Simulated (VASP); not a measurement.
# TaS2 (n.a) in VASP: single point with PBEsol

Aim: the single point of TaS2 (n.a) with PBEsol.

Everything below comes from runs of VASP 6.6.1. Logs are shortened: lines on timing, memory, paths and dates and some standing lists are left out, and cuts for length are marked.

### Step 1. The cell of the first run

The cell holds a slab with vacuum, 3 atoms: a = 3.250 Å, b = 3.250 Å, c = 24.920 Å, α = 90.00°, β = 90.00°, γ = 120.00°.

### Step 2. Single point, PBEsol

Input file INCAR:

```
  ALGO = Normal
  DIPOL = 0.5 0.5 0.377
  EDIFF = 1E-6
  ENCUT = 400
  GGA = PS
  GGA_COMPAT = False
  IDIPOL = 3
  ISIF = 2
  ISMEAR = 0
  LASPH = True
  LCHARG = True
  LDIPOL = True
  LELF = True
  LREAL = False
  LVACPOTAV = True
  LVHAR = True
  LWAVE = False
  NBANDS = 18
  NELM = 120
  NELMDL = -8
  PREC = Accurate
  SIGMA = 0.04
```

Input file KPOINTS:

```
k-points
0
Gamma
  12 12 1
```

Input file POSCAR:

```
TaS2
1.0
    3.2498250806      0.0000000000      0.0000000000
   -1.6249125403      2.8144310777      0.0000000000
    0.0000000000      0.0000000000     24.9200000000
S Ta
2 1
Direct
    0.6666666667      0.3333333333      0.3134308492
    0.6666666667      0.3333333333      0.4397364698
    0.3333333333      0.6666666667      0.3767765431
```

Potentials or basis: VASP PAW PBE potentials, release 64 (S, Ta_pv).

Command:

```sh
> cat potpaw_PBE.64/S/POTCAR potpaw_PBE.64/Ta_pv/POTCAR > POTCAR
> mpirun -np 1 vasp_std > vasp.out
```

OUTCAR:

```text
EDIFF = 1E-6
   ENCUT = 400
   GGA = PS
   ISIF = 2
   ISMEAR = 0
   LASPH = True
   LREAL = False
   NELM = 120
   NELMDL = -8
   PREC = Accurate

 ion  position               nearest neighbor table
   1  0.667  0.333  0.313-   3 2.45   3 2.45   3 2.45
   2  0.667  0.333  0.440-   3 2.45   3 2.45   3 2.45
   3  0.333  0.667  0.377-   2 2.45   2 2.45   2 2.45   1 2.45   1 2.45   1 2.45

  LATTYP: Found a hexagonal cell.
 ALAT       =     3.2498250806
 C/A-ratio  =     7.6681050155

  Lattice vectors:

 A1 = (   3.2498250806,   0.0000000000,   0.0000000000)
 A2 = (  -1.6249125403,   2.8144310777,   0.0000000000)
 A3 = (   0.0000000000,   0.0000000000,  24.9200000000)

Analysis of symmetry for initial positions (statically):
=====================================================================
 Subroutine PRICEL returns:
 Original cell was already a primitive cell.

 Routine SETGRP: Setting up the symmetry group for a
 hexagonal supercell.

 Subroutine GETGRP returns: Found  6 space group operations
 (whereof  6 operations were pure point group operations)
 out of a pool of 24 trial point group operations.

The static configuration has the point symmetry C_3v.

Analysis of symmetry for dynamics (positions and initial velocities):
=====================================================================
 Subroutine PRICEL returns:
 Original cell was already a primitive cell.

 Routine SETGRP: Setting up the symmetry group for a
 hexagonal supercell.

 Subroutine GETGRP returns: Found  6 space group operations
 (whereof  6 operations were pure point group operations)
 out of a pool of 24 trial point group operations.

The dynamic configuration has the point symmetry C_3v.

 Subroutine INISYM returns: Found  6 space group operations
 (whereof  6 operations are pure point group operations),
 and found     1 'primitive' translations

----------------------------------------------------------------------------------------

                                     Primitive cell

  volume of cell :     227.9285

  direct lattice vectors                    reciprocal lattice vectors
     3.249825081  0.000000000  0.000000000     0.307708869  0.177655798  0.000000000
    -1.624912540  2.814431078  0.000000000     0.000000000  0.355311597  0.000000000
     0.000000000  0.000000000 24.920000000     0.000000000  0.000000000  0.040128411

  length of vectors
     3.249825081  3.249825081 24.920000000     0.355311597  0.355311597  0.040128411

  position of ions in fractional coordinates (direct lattice)
     0.666666667  0.333333333  0.313430849
     0.666666667  0.333333333  0.439736470
     0.333333333  0.666666667  0.376776543

  ion indices of the primitive-cell ions
   primitive index   ion index
                 1           1
                 2           2
                 3           3

----------------------------------------------------------------------------------------

 KPOINTS: k-points

Automatic generation of k-mesh.
 Grid dimensions read from file:
 generate k-points for:   12   12    1

 Generating k-lattice:

  Cartesian coordinates                     Fractional coordinates (reciprocal lattice)
     0.025642406  0.014804650  0.000000000     0.083333333  0.000000000  0.000000000
     0.000000000  0.029609300  0.000000000     0.000000000  0.083333333  0.000000000
     0.000000000  0.000000000  0.040128411     0.000000000  0.000000000  1.000000000

  Length of vectors
     0.029609300  0.029609300  0.040128411

  Shift w.r.t. Gamma in fractional coordinates (k-lattice)
     0.000000000  0.000000000  0.000000000

 Subroutine IBZKPT returns following result:
 ===========================================

 Found     19 irreducible k-points:

 Following reciprocal coordinates:
            Coordinates               Weight
  0.000000  0.000000  0.000000      1.000000
  0.083333  0.000000  0.000000      6.000000
  0.166667  0.000000  0.000000      6.000000
  0.250000  0.000000  0.000000      6.000000
  0.333333  0.000000  0.000000      6.000000
  0.416667  0.000000  0.000000      6.000000
[... 11 lines left out ...]
  0.333333  0.250000  0.000000     12.000000
  0.333333  0.333333  0.000000      2.000000
   k-points           NKPTS =     19   k-points in BZ     NKDIM =     19   number of bands    NBANDS=     18
   number of dos      NEDOS =    301   number of ions     NIONS =      3
   total plane-waves  NPLWV =  96768
   dimension x,y,z NGX =    24 NGY =   24 NGZ =  168
   dimension x,y,z NGXF=    48 NGYF=   48 NGZF=  336
   ions per type =               2   1
   NGX,Y,Z   is equivalent  to a cutoff of  12.28, 12.28, 11.21 a.u.
   NGXF,Y,Z  is equivalent  to a cutoff of  24.55, 24.55, 22.42 a.u.
 SYSTEM =  unknown system
   PREC   = accura    normal or accurate (medium, high low for compatibility)
   ISTART =      0    job   : 0-new  1-cont  2-samecut
   ICHARG =      2    charge: 1-file 2-atom 10-const
   ISPIN  =      1    spin polarized calculation?
   LNONCOLLINEAR =      F non collinear calculations
   LSORBIT =      F    spin-orbit coupling
   LASPH  =      T    aspherical Exc in radial PAW
   ENCUT  =  400.0 eV  29.40 Ry    5.42 a.u.   5.30  5.30 40.64*2*pi/ulx,y,z
   NELM   =    120;   NELMIN=  2; NELMDL= -8     # of ELM steps
   EDIFF  = 0.1E-05   stopping-criterion for ELM
   LREAL  =      F    real-space projection
   EDIFFG = 0.1E-04   stopping-criterion for IOM
   NSW    =      0    number of steps for IOM
   IBRION =     -1    ionic relax: 0-MD 1-quasi-New 2-CG
   NFREE  =      0    steps in history (QN), initial steepest desc. (CG)
   ISIF   =      2    stress and relaxation
   ISYM   =      2    0-nonsym 1-usesym 2-fastsym
   POTIM  = 0.5000    time-step for ionic-motion
   TEBEG  =    0.0;   TEEND  =   0.0 temperature during run
   PSTRESS=    0.0 pullay stress
   NELECT =      23.0000    total number of electrons
   NUPDOWN=      -1.0000    fix difference up-down
   EMIN   =  10.00;   EMAX   =-10.00  energy-range for DOS
   EFERMI =   0.00;   METHOD = LEGACY
   ISMEAR =     0;   SIGMA  =   0.04  broadening in eV -4-tet -1-fermi 0-gaus
   EFERMI_NEDOS =   21; number of points for ismear=-14 and -15
   IALGO  =     38    algorithm
   IMIX   =      4    mixing-type and parameters
     AMIX     =   0.40;   BMIX     =  1.00
     AMIX_MAG =   1.60;   BMIX_MAG =  1.00
  volume/ion in A,a.u.               =      75.98       512.71
  Fermi-wavevector in a.u.,A,eV,Ry     =   0.762169  1.440290  7.903644  0.580901
  Thomas-Fermi vector in A             =   1.861571
   LORBIT       =      0    0 simple, 1 ext, 2 COOP (PROOUT), +10 PAW based schemes
   GGA     = PS    functional components
   LHFCALC =     F    Hartree Fock is set to
   AEXX    =    0.0000 exact exchange contribution
   IVDW    =     0    specifies the selected vdW correction
   LEPSILON=     F    determine dielectric tensor
   LRPA    =     F    only Hartree local field effects (RPA)
 non-spin polarized calculation
 Gauss-broadening in eV      SIGMA  =   0.04
  energy-cutoff  :      400.00
  volume of cell :      227.93
 maximum number of plane-waves:      4177
 NGX is ok and might be reduce to    24
   NGX = 11   NGY = 11   NGZ = 81

 dipolmoment           0.000000      0.000000      0.000121 electrons x Angstroem

 number of electron      23.0000005 magnetization

 dipolmoment           0.000000      0.000000     -0.001162 electrons x Angstroem

 Free energy of the ion-electron system (eV)
  ---------------------------------------------------
  ext. energy  EPLUGINS =         0.00000000
  ---------------------------------------------------
  free energy    TOTEN  =       -24.57427445 eV

  energy without entropy =      -24.57254759  energy(sigma->0) =      -24.57341102

 E-fermi :  -3.2895     XC(G=0):  -3.0309

 val. band max:       -3.3047292612   @ k =   0.2500   0.0000   0.0000
 cond. band min:      -3.1667063474   @ k =   0.3333   0.1667   0.0000
 fundamental gap:      0.1380229138
 Fermi energy:        -3.2894547616

 k-point     1 :       0.0000    0.0000    0.0000
  band No.  band energies     occupation
      1     -37.5549      2.00000
      2     -37.3788      2.00000
      3     -37.3788      2.00000
      4     -17.4392      2.00000
      5     -15.8189      2.00000
      6      -9.0577      2.00000
[... 10 lines left out ...]
     17       1.7662      0.00000
     18       2.4191      0.00000

 k-point     2 :       0.0833    0.0000    0.0000
  band No.  band energies     occupation
      1     -37.5497      2.00000
      2     -37.4061      2.00000
      3     -37.3850      2.00000
      4     -17.3292      2.00000
      5     -15.7844      2.00000
      6      -8.9251      2.00000
[... 10 lines left out ...]
     17       2.1984      0.00000
     18       2.5548      0.00000

 k-point     3 :       0.1667    0.0000    0.0000
  band No.  band energies     occupation
      1     -37.5355      2.00000
      2     -37.4799      2.00000
      3     -37.4019      2.00000
      4     -17.0176      2.00000
      5     -15.6869      2.00000
      6      -8.5659      2.00000
[... 10 lines left out ...]
     17       2.8138      0.00000
     18       2.9419      0.00000

 k-point     4 :       0.2500    0.0000    0.0000
  band No.  band energies     occupation
      1     -37.5791      2.00000
      2     -37.5161      2.00000
      3     -37.4247      2.00000
      4     -16.5596      2.00000
      5     -15.5443      2.00000
      6      -8.1908      2.00000
[... 270 lines left out ...]
      4     -15.4815      2.00000
      5     -15.1933      2.00000
      6      -8.4006      2.00000
[... 10 lines left out ...]
     17       4.0591      0.00000
     18       5.0273      0.00000

 k-point    18 :       0.3333    0.2500    0.0000
  band No.  band energies     occupation
      1     -37.7046      2.00000
      2     -37.5845      2.00000
      3     -37.4698      2.00000
      4     -15.2528      2.00000
      5     -15.1127      2.00000
      6      -8.3656      2.00000
[... 10 lines left out ...]
     17       3.6022      0.00000
     18       4.8809      0.00000

 k-point    19 :       0.3333    0.3333    0.0000
  band No.  band energies     occupation
      1     -37.6749      2.00000
      2     -37.6307      2.00000
      3     -37.4672      2.00000
      4     -15.1704      2.00000
      5     -15.0775      2.00000
      6      -8.4080      2.00000
[... 10 lines left out ...]
     17       3.8844      0.00000
     18       4.2848      0.00000

------------------------ aborting loop because EDIFF is reached ----------------------------------------

  FORCE on cell =-STRESS in cart. coord.  units (eV):
  Direction    XX          YY          ZZ          XY          YZ          ZX
  --------------------------------------------------------------------------------------
  -------------------------------------------------------------------------------------
  Total        1.4483465      1.4483465     -0.0154301      0.0000000      0.0000000      0.0000000
  in kB       10.1808588     10.1808588     -0.1084627      0.0000000      0.0000000      0.0000000
  external PRESSURE =       6.7510849 kB  Pullay stress =       0.0000000 kB

 VOLUME and BASIS-vectors are now :
 -----------------------------------------------------------------------------
  energy-cutoff  :      400.00
  volume of cell :      227.93
      direct lattice vectors                 reciprocal lattice vectors
     3.249825081  0.000000000  0.000000000     0.307708869  0.177655798  0.000000000
    -1.624912540  2.814431078  0.000000000     0.000000000  0.355311597  0.000000000
     0.000000000  0.000000000 24.920000000     0.000000000  0.000000000  0.040128411

 POSITION                                       TOTAL-FORCE (eV/Angst)
 -----------------------------------------------------------------------------------
      1.62491      0.93814      7.81070        -0.000000      0.000000      0.057412
      1.62491      0.93814     10.95823         0.000000      0.000000      0.063300
     -0.00000      1.87629      9.38927         0.000000     -0.000000     -0.120712
 -----------------------------------------------------------------------------------
    total drift:                               -0.000000      0.000000     -0.000254

  FREE ENERGIE OF THE ION-ELECTRON SYSTEM (eV)
  ---------------------------------------------------
  free  energy   TOTEN  =       -24.5742744534 eV

  energy  without entropy=      -24.5725475852  energy(sigma->0) =      -24.57341102

 vacuum level on the upper side and lower side of the slab         2.640         2.663
```

Wall time 83 s (1 thread of Intel Xeon Platinum 8488C (Sapphire Rapids), shared host); peak memory 0.31 GiB.

What came out:

| Quantity | Value |
| --- | --- |
| Free energy | -24.5743 eV |
| Largest force | 0.121 eV/Å |

Forces in eV/Å, atoms in the order of the input:
```
S    0.000  0.000  0.057
S    0.000  0.000  0.063
Ta   0.000  0.000 -0.121
```

Caveat: the PAW data sets were made with another functional, which shifts forces and pressure a little; spin-orbit coupling is left out, which moves the levels of the heavy elements.
